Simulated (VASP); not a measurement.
# Li2S (Fm-3m) in VASP: a series of runs

The runs below take Li2S through relaxation of cell and atoms, single point, with r2SCAN, PBE0.

Everything below comes from runs of VASP 6.6.1. Logs are shortened: lines on timing, memory, paths and dates and some standing lists are left out, and cuts for length are marked.

## 1. The cell of the first run

Symmetry: Fm-3m, No. 225, cubic system. Conventional cell: a = 5.706 Å, b = 5.706 Å, c = 5.706 Å, α = 90.00°, β = 90.00°, γ = 90.00°. Li (site symmetry -43m) has 4 S at 2.47 Å and 6 Li at 2.85 Å within 3.3 Å. S (site symmetry m-3m) has 8 Li at 2.47 Å within 3.3 Å.

## 2. Relaxation of cell and atoms, r2SCAN

The input, POSCAR:

```
Li2S
1.0
    0.0000000000      2.8528159655      2.8528159655
    2.8528159655      0.0000000000      2.8528159655
    2.8528159655      2.8528159655      0.0000000000
Li S
2 1
Direct
    0.2500000000      0.2500000000      0.2500000000
    0.7500000000      0.7500000000      0.7500000000
    0.0000000000      0.0000000000      0.0000000000
```

The input, INCAR.step1:

```
SYSTEM = Li2S
PREC = Accurate
ENCUT = 830
ISMEAR = -1
SIGMA = 0.02
LREAL = .False.
LASPH = .True.
NELM = 120
GGA = PE
ALGO = Normal
EDIFF = 1E-5
LWAVE = .True.
LCHARG = .False.
GGA_COMPAT = .False.
IBRION = 2
ISIF = 3
EDIFFG = -0.005
NELMIN = 4
NSW = 100
```

The input, INCAR.step2:

```
SYSTEM = Li2S
PREC = Accurate
ENCUT = 830
EDIFF = 1E-7
ISMEAR = -1
SIGMA = 0.02
LREAL = .False.
LASPH = .True.
NELM = 120
ALGO = Normal
ISIF = 3
LWAVE = .False.
LCHARG = .False.
METAGGA = R2SCAN
LMIXTAU = .True.
IBRION = 2
NSW = 80
EDIFFG = -0.005
ISTART = 1
GGA_COMPAT = .False.
NELMIN = 4
```

The input, KPOINTS:

```
regular mesh
0
Gamma
  8 8 8
  0 0 0
```

Potentials or basis: VASP PAW PBE potentials, release 64 (Li_sv, S).

The run is started by

```bash
$ cat potpaw_PBE.64/Li_sv/POTCAR potpaw_PBE.64/S/POTCAR > POTCAR
$ cp INCAR.step1 INCAR
$ mpirun -np 1 vasp_std > vasp.out
$ cp INCAR.step2 INCAR
$ mpirun -np 1 vasp_std > vasp.out
```

OUTCAR:

```text
SYSTEM = Li2S
   PREC = Accurate
   ENCUT = 830
   EDIFF = 1E-7
   ISMEAR = -1
   LREAL = .False.
   LASPH = .True.
   NELM = 120
   ISIF = 3
   METAGGA = R2SCAN
   IBRION = 2
   NSW = 80
   EDIFFG = -0.005
   ISTART = 1
   NELMIN = 4

 ion  position               nearest neighbor table
   1  0.250  0.250  0.250-   3 2.47   3 2.47   3 2.47   3 2.47
   2  0.750  0.750  0.750-   3 2.47   3 2.47   3 2.47   3 2.47
   3  0.000  0.000  0.000-   2 2.47   2 2.47   2 2.47   1 2.47   2 2.47   1 2.47   1 2.47   1 2.47

  LATTYP: Found a face centered cubic cell.
 ALAT       =     5.7056319310

  Lattice vectors:

 A1 = (   0.0000000000,   2.8528159655,   2.8528159655)
 A2 = (   2.8528159655,   0.0000000000,   2.8528159655)
 A3 = (   2.8528159655,   2.8528159655,   0.0000000000)

Analysis of symmetry for initial positions (statically):
=====================================================================
 Subroutine PRICEL returns:
 Original cell was already a primitive cell.

 Routine SETGRP: Setting up the symmetry group for a
 face centered cubic supercell.

 Subroutine GETGRP returns: Found 48 space group operations
 (whereof 48 operations were pure point group operations)
 out of a pool of 48 trial point group operations.

The static configuration has the point symmetry O_h .

Analysis of symmetry for dynamics (positions and initial velocities):
=====================================================================
 Subroutine PRICEL returns:
 Original cell was already a primitive cell.

 Routine SETGRP: Setting up the symmetry group for a
 face centered cubic supercell.

 Subroutine GETGRP returns: Found 48 space group operations
 (whereof 48 operations were pure point group operations)
 out of a pool of 48 trial point group operations.

The dynamic configuration has the point symmetry O_h .

 Subroutine INISYM returns: Found 48 space group operations
 (whereof 48 operations are pure point group operations),
 and found     1 'primitive' translations

----------------------------------------------------------------------------------------

                                     Primitive cell

  volume of cell :      46.4356

  direct lattice vectors                    reciprocal lattice vectors
     0.000000000  2.852815966  2.852815966    -0.175265424  0.175265424  0.175265424
     2.852815966  0.000000000  2.852815966     0.175265424 -0.175265424  0.175265424
     2.852815966  2.852815966  0.000000000     0.175265424  0.175265424 -0.175265424

  length of vectors
     4.034491029  4.034491029  4.034491029     0.303568619  0.303568619  0.303568619

  position of ions in fractional coordinates (direct lattice)
     0.250000000  0.250000000  0.250000000
     0.750000000  0.750000000  0.750000000
     0.000000000  0.000000000  0.000000000

  ion indices of the primitive-cell ions
   primitive index   ion index
                 1           1
                 2           2
                 3           3

----------------------------------------------------------------------------------------

 KPOINTS: regular mesh

Automatic generation of k-mesh.
 Grid dimensions read from file:
 generate k-points for:    8    8    8

 Generating k-lattice:

  Cartesian coordinates                     Fractional coordinates (reciprocal lattice)
    -0.021908178  0.021908178  0.021908178     0.125000000  0.000000000  0.000000000
     0.021908178 -0.021908178  0.021908178     0.000000000  0.125000000  0.000000000
     0.021908178  0.021908178 -0.021908178     0.000000000  0.000000000  0.125000000

  Length of vectors
     0.037946077  0.037946077  0.037946077

  Shift w.r.t. Gamma in fractional coordinates (k-lattice)
     0.000000000  0.000000000  0.000000000

 Subroutine IBZKPT returns following result:
 ===========================================

 Found     29 irreducible k-points:

 Following reciprocal coordinates:
            Coordinates               Weight
  0.000000  0.000000  0.000000      1.000000
  0.125000  0.000000  0.000000      8.000000
  0.250000  0.000000  0.000000      8.000000
  0.375000  0.000000  0.000000      8.000000
  0.500000  0.000000  0.000000      4.000000
  0.125000  0.125000  0.000000      6.000000
[... 16 lines left out ...]
  0.500000  0.250000  0.125000     48.000000
 -0.375000  0.250000  0.125000     24.000000
 [... further k-points ...]
   k-points           NKPTS =     29   k-points in BZ     NKDIM =     29   number of bands    NBANDS=     10
   number of dos      NEDOS =    301   number of ions     NIONS =      3
   total plane-waves  NPLWV =  64000
   dimension x,y,z NGX =    40 NGY =   40 NGZ =   40
   dimension x,y,z NGXF=    80 NGYF=   80 NGZF=   80
   ions per type =               2   1
   NGX,Y,Z   is equivalent  to a cutoff of  16.48, 16.48, 16.48 a.u.
   NGXF,Y,Z  is equivalent  to a cutoff of  32.96, 32.96, 32.96 a.u.
 SYSTEM =  Li2S
   PREC   = accura    normal or accurate (medium, high low for compatibility)
   ISTART =      1    job   : 0-new  1-cont  2-samecut
   ICHARG =      0    charge: 1-file 2-atom 10-const
   ISPIN  =      1    spin polarized calculation?
   LNONCOLLINEAR =      F non collinear calculations
   LSORBIT =      F    spin-orbit coupling
   LASPH  =      T    aspherical Exc in radial PAW
   ENCUT  =  830.0 eV  61.00 Ry    7.81 a.u.   9.48  9.48  9.48*2*pi/ulx,y,z
   NELM   =    120;   NELMIN=  4; NELMDL=  0     # of ELM steps
   EDIFF  = 0.1E-06   stopping-criterion for ELM
   LREAL  =      F    real-space projection
   EDIFFG = -.5E-02   stopping-criterion for IOM
   NSW    =     80    number of steps for IOM
   IBRION =      2    ionic relax: 0-MD 1-quasi-New 2-CG
   NFREE  =      1    steps in history (QN), initial steepest desc. (CG)
   ISIF   =      3    stress and relaxation
   ISYM   =      2    0-nonsym 1-usesym 2-fastsym
   POTIM  = 0.5000    time-step for ionic-motion
   TEBEG  =    0.0;   TEEND  =   0.0 temperature during run
   PSTRESS=    0.0 pullay stress
   NELECT =      12.0000    total number of electrons
   NUPDOWN=      -1.0000    fix difference up-down
   EMIN   =  10.00;   EMAX   =-10.00  energy-range for DOS
   EFERMI =   0.00;   METHOD = LEGACY
   ISMEAR =    -1;   SIGMA  =   0.02  broadening in eV -4-tet -1-fermi 0-gaus
   EFERMI_NEDOS =   21; number of points for ismear=-14 and -15
   IALGO  =     38    algorithm
   IMIX   =      4    mixing-type and parameters
     AMIX     =   0.40;   BMIX     =  1.00
     AMIX_MAG =   1.60;   BMIX_MAG =  1.00
  volume/ion in A,a.u.               =      15.48       104.45
  Fermi-wavevector in a.u.,A,eV,Ry     =   1.042761  1.970533 14.794305  1.087351
  Thomas-Fermi vector in A             =   2.177441
   LORBIT       =      0    0 simple, 1 ext, 2 COOP (PROOUT), +10 PAW based schemes
   METAGGA = R2SCAN    functional components
   LHFCALC =     F    Hartree Fock is set to
   AEXX    =    0.0000 exact exchange contribution
   IVDW    =     0    specifies the selected vdW correction
   LEPSILON=     F    determine dielectric tensor
   LRPA    =     F    only Hartree local field effects (RPA)
 conjugate gradient relaxation of ions
 non-spin polarized calculation
  energy-cutoff  :      830.00
  volume of cell :       46.44
 maximum number of plane-waves:      2565
 NGX is ok and might be reduce to    40

--------------------------------------- Ionic step        1  -------------------------------------------

 number of electron      12.0000003 magnetization

 Free energy of the ion-electron system (eV)
  ---------------------------------------------------
  ext. energy  EPLUGINS =         0.00000000
  ---------------------------------------------------
  free energy    TOTEN  =       -17.38328233 eV

  energy without entropy =      -17.38328233  energy(sigma->0) =      -17.38328233

------------------------ aborting loop because EDIFF is reached ----------------------------------------

  FORCE on cell =-STRESS in cart. coord.  units (eV):
  Direction    XX          YY          ZZ          XY          YZ          ZX
  --------------------------------------------------------------------------------------
  -------------------------------------------------------------------------------------
  Total       -0.1529104     -0.1529104     -0.1529104     -0.0000000      0.0000000      0.0000000
  in kB       -5.2758985     -5.2758985     -5.2758985     -0.0000000      0.0000000      0.0000000
  external PRESSURE =      -5.2758985 kB  Pullay stress =       0.0000000 kB

 VOLUME and BASIS-vectors are now :
 -----------------------------------------------------------------------------
  energy-cutoff  :      830.00
  volume of cell :       46.44
      direct lattice vectors                 reciprocal lattice vectors
     0.000000000  2.852815966  2.852815966    -0.175265424  0.175265424  0.175265424
     2.852815966  0.000000000  2.852815966     0.175265424 -0.175265424  0.175265424
     2.852815966  2.852815966  0.000000000     0.175265424  0.175265424 -0.175265424
[... 38 lines left out ...]
 POSITION                                       TOTAL-FORCE (eV/Angst)
 -----------------------------------------------------------------------------------
      1.42290      1.42290      1.42290         0.000000      0.000000      0.000000
      4.26870      4.26870      4.26870        -0.000000     -0.000000     -0.000000
      5.69160      2.84580      2.84580         0.000000      0.000000      0.000000
 -----------------------------------------------------------------------------------
    total drift:                                0.000000     -0.000000      0.000000

  FREE ENERGIE OF THE ION-ELECTRON SYSTEM (eV)
  ---------------------------------------------------
  free  energy   TOTEN  =       -17.3840905851 eV

  energy  without entropy=      -17.3840905851  energy(sigma->0) =      -17.38409059

--------------------------------------- Ionic step        3  -------------------------------------------

 number of electron      12.0000004 magnetization

 Free energy of the ion-electron system (eV)
  ---------------------------------------------------
  ext. energy  EPLUGINS =         0.00000000
  ---------------------------------------------------
  free energy    TOTEN  =       -17.38426831 eV

  energy without entropy =      -17.38426831  energy(sigma->0) =      -17.38426831

 E-fermi :   1.7244     XC(G=0):  -8.9443

 val. band max:        1.2420369827   @ k =   0.0000   0.0000   0.0000
 cond. band min:       5.0954480516   @ k =   0.5000   0.5000   0.0000
 fundamental gap:      3.8534110690
 Fermi energy:         1.7243649770

 k-point     1 :       0.0000    0.0000    0.0000
  band No.  band energies     occupation
      1     -44.3526      2.00000
      2     -44.3102      2.00000
      3     -10.2579      2.00000
      4       1.2420      2.00000
      5       1.2420      2.00000
      6       1.2420      2.00000
      7       6.3195      0.00000
      8       8.1525      0.00000
      9       8.1525      0.00000
     10       8.1525      0.00000

 k-point     2 :       0.1250    0.0000    0.0000
  band No.  band energies     occupation
      1     -44.3509      2.00000
      2     -44.3117      2.00000
      3     -10.1996      2.00000
      4       0.6583      2.00000
      5       1.1540      2.00000
      6       1.1540      2.00000
      7       6.7383      0.00000
      8       8.3980      0.00000
      9       8.3980      0.00000
     10       8.5300      0.00000
[... 274 lines left out ...]
 k-point    24 :      -0.3750    0.2500    0.1250
  band No.  band energies     occupation
      1     -44.3304      2.00000
      2     -44.3304      2.00000
      3      -9.7431      2.00000
      4      -1.3594      2.00000
      5      -0.0049      2.00000
      6       0.3282      2.00000
      7       7.6472      0.00000
      8       8.6868      0.00000
      9      10.4022      0.00000
     10      11.0668      0.00000

 [... further k-points ...]

------------------------ aborting loop because EDIFF is reached ----------------------------------------

  FORCE on cell =-STRESS in cart. coord.  units (eV):
  Direction    XX          YY          ZZ          XY          YZ          ZX
  --------------------------------------------------------------------------------------
  -------------------------------------------------------------------------------------
  Total       -0.0021080     -0.0021080     -0.0021080      0.0000000      0.0000000      0.0000000
  in kB       -0.0736657     -0.0736657     -0.0736657      0.0000000      0.0000000      0.0000000
  external PRESSURE =      -0.0736657 kB  Pullay stress =       0.0000000 kB

 VOLUME and BASIS-vectors are now :
 -----------------------------------------------------------------------------
  energy-cutoff  :      830.00
  volume of cell :       45.85
      direct lattice vectors                 reciprocal lattice vectors
    -0.000000000  2.840734980  2.840734980    -0.176010787  0.176010787  0.176010787
     2.840734980  0.000000000  2.840734980     0.176010787 -0.176010787  0.176010787
     2.840734980  2.840734980  0.000000000     0.176010787  0.176010787 -0.176010787

 POSITION                                       TOTAL-FORCE (eV/Angst)
 -----------------------------------------------------------------------------------
      1.42037      1.42037      1.42037        -0.000000     -0.000000     -0.000000
      4.26110      4.26110      4.26110         0.000000      0.000000      0.000000
     -0.00000      0.00000      0.00000         0.000000      0.000000     -0.000000
 -----------------------------------------------------------------------------------
    total drift:                                0.000000     -0.000000      0.000000

  FREE ENERGIE OF THE ION-ELECTRON SYSTEM (eV)
  ---------------------------------------------------
  free  energy   TOTEN  =       -17.3842683076 eV

  energy  without entropy=      -17.3842683076  energy(sigma->0) =      -17.38426831

 reached required accuracy - stopping structural energy minimisation
```

Wall time 3.8 min (1 thread of Intel Xeon 6975P-C (Granite Rapids), shared host); peak memory 0.26 GiB.

Results:

```
Free energy                           : -17.3843 eV
Relaxed volume                        : 15.28 Å³/atom
Relaxed cell                          : a = 4.017 Å, b = 4.017 Å, c = 4.017 Å, α = 60.00°, β = 60.00°, γ = 60.00°
Space group after relaxing (to 0.1 Å) : Fm-3m (No. 225)
Energy gained by relaxing             : 0.3 meV/atom
Ionic steps                           : 3
Pressure after relaxing               : 0.0 GPa
Band gap on the k mesh                : 3.85 eV (least direct gap 5.08 eV)
```

The path:
| step | energy change (eV) | largest force (eV/Å) | pressure (GPa) | volume (Å³) |
| --- | --- | --- | --- | --- |
| 1 | 0.0000 | 0.0000 | -0.53 | 46.44 |
| 2 | -0.0008 | 0.0000 | -0.23 | 46.09 |
| 3 | -0.0010 | 0.0000 | -0.01 | 45.85 |

Final structure:
```
CELL_PARAMETERS angstrom
0.00000 2.84073 2.84073
2.84073 0.00000 2.84073
2.84073 2.84073 0.00000
ATOMIC_POSITIONS crystal
Li 0.25000 0.25000 0.25000
Li 0.75000 0.75000 0.75000
S 0.00000 0.00000 0.00000
```

Caveat: the PAW data sets were made with another functional, which shifts forces and pressure a little. A k mesh can miss the band edges.

## 3. Single point, PBE0

This run uses another cell than the first one, of 15.36 Å³/atom.

The input, POSCAR:

```
Li2S
1.0
    0.0000000000      2.8452944194      2.8452944194
    2.8452944194      0.0000000000      2.8452944194
    2.8452944194      2.8452944194      0.0000000000
Li S
2 1
Direct
    0.2500000000      0.2500000000      0.2500000000
    0.7500000000      0.7500000000      0.7500000000
    0.0000000000      0.0000000000      0.0000000000
```

The input, INCAR.step1:

```
SYSTEM = Li2S
ALGO = Normal ; EDIFF = 1E-5
ENCUT = 650 ; GGA = PE
GGA_COMPAT = .FALSE. ; ISIF = 2
ISMEAR = 0 ; LASPH = .TRUE.
LREAL = .FALSE. ; LWAVE = .TRUE.
NBANDS = 13 ; NELM = 120
PREC = Accurate ; SIGMA = 0.01
```

The input, INCAR.step2:

```
SYSTEM = Li2S
AEXX = 0.25 ; ALGO = Normal
EDIFF = 1E-6 ; ENCUT = 650
GGA = PE ; GGA_COMPAT = .FALSE.
ISIF = 2 ; ISMEAR = 0
ISTART = 1 ; LASPH = .TRUE.
LCHARG = .TRUE. ; LELF = .TRUE.
LHFCALC = .TRUE. ; LREAL = .FALSE.
LVHAR = .TRUE. ; LWAVE = .FALSE.
NBANDS = 13 ; NELM = 120
PREC = Accurate ; PRECFOCK = Normal
SIGMA = 0.01
```

The input, KPOINTS:

```
k-points
0
G
  6 6 6
  0 0 0
```

Potentials or basis: VASP PAW PBE potentials, release 64 (Li_sv, S).

The run is started by

```bash
$ cat potpaw_PBE.64/Li_sv/POTCAR potpaw_PBE.64/S/POTCAR > POTCAR
$ cp INCAR.step1 INCAR
$ mpirun -np 1 vasp_std > vasp.out
$ cp INCAR.step2 INCAR
$ mpirun -np 1 vasp_std > vasp.out
```

OUTCAR:

```text
SYSTEM = Li2S
   AEXX = 0.25
   EDIFF = 1E-6
   ENCUT = 650
   GGA = PE
   ISIF = 2
   ISMEAR = 0
   ISTART = 1
   LASPH = .TRUE.
   LHFCALC = .TRUE.
   LREAL = .FALSE.
   NELM = 120
   PREC = Accurate
   PRECFOCK = Normal

 ion  position               nearest neighbor table
   1  0.250  0.250  0.250-   3 2.46   3 2.46   3 2.46   3 2.46
   2  0.750  0.750  0.750-   3 2.46   3 2.46   3 2.46   3 2.46
   3  0.000  0.000  0.000-   2 2.46   2 2.46   2 2.46   1 2.46   2 2.46   1 2.46   1 2.46   1 2.46

  LATTYP: Found a face centered cubic cell.
 ALAT       =     5.6905888388

  Lattice vectors:
[... 447 lines left out ...]
  Direction    XX          YY          ZZ          XY          YZ          ZX
  --------------------------------------------------------------------------------------
  -------------------------------------------------------------------------------------
  Total       -0.1808859     -0.1808859     -0.1808859     -0.0000000     -0.0000000      0.0000000
  in kB       -6.2907681     -6.2907681     -6.2907681     -0.0000000     -0.0000000      0.0000000
  external PRESSURE =      -6.2907681 kB  Pullay stress =       0.0000000 kB

 VOLUME and BASIS-vectors are now :
 -----------------------------------------------------------------------------
  energy-cutoff  :      650.00
  volume of cell :       46.07
      direct lattice vectors                 reciprocal lattice vectors
     0.000000000  2.845294419  2.845294419    -0.175728739  0.175728739  0.175728739
     2.845294419  0.000000000  2.845294419     0.175728739 -0.175728739  0.175728739
     2.845294419  2.845294419  0.000000000     0.175728739  0.175728739 -0.175728739

 POSITION                                       TOTAL-FORCE (eV/Angst)
 -----------------------------------------------------------------------------------
      1.42265      1.42265      1.42265        -0.000000     -0.000000     -0.000000
      4.26794      4.26794      4.26794         0.000000      0.000000      0.000000
      0.00000      0.00000      0.00000        -0.000000     -0.000000     -0.000000
 -----------------------------------------------------------------------------------
    total drift:                               -0.000000     -0.000000     -0.000000

  FREE ENERGIE OF THE ION-ELECTRON SYSTEM (eV)
  ---------------------------------------------------
  free  energy   TOTEN  =       -14.4158577000 eV

  energy  without entropy=      -14.4158577000  energy(sigma->0) =      -14.41585770
```

OUTCAR.step1:

```text
SYSTEM = Li2S
   EDIFF = 1E-5
   ENCUT = 650
   GGA = PE
   ISIF = 2
   ISMEAR = 0
[... 471 lines left out ...]
      1.42265      1.42265      1.42265         0.000000      0.000000      0.000000
      4.26794      4.26794      4.26794        -0.000000      0.000000     -0.000000
      0.00000      0.00000      0.00000        -0.000000     -0.000000      0.000000
 -----------------------------------------------------------------------------------
    total drift:                                0.000000      0.000000      0.000000

  FREE ENERGIE OF THE ION-ELECTRON SYSTEM (eV)
  ---------------------------------------------------
  free  energy   TOTEN  =       -11.9948948865 eV

  energy  without entropy=      -11.9948948865  energy(sigma->0) =      -11.99489489
```

Run time: 18 min. Hardware: 1 thread of Intel Xeon Platinum 8488C (Sapphire Rapids), shared host; peak memory 0.22 GiB.

Results:

```yaml
Free_energy: -14.4159 eV
Pressure: -0.6 GPa
Band_gap_on_the_k_mesh: 5.03 eV (least direct gap 6.05 eV)
```

Caveat: the PAW data sets were made with another functional, which shifts forces and pressure a little. A k mesh can miss the band edges.
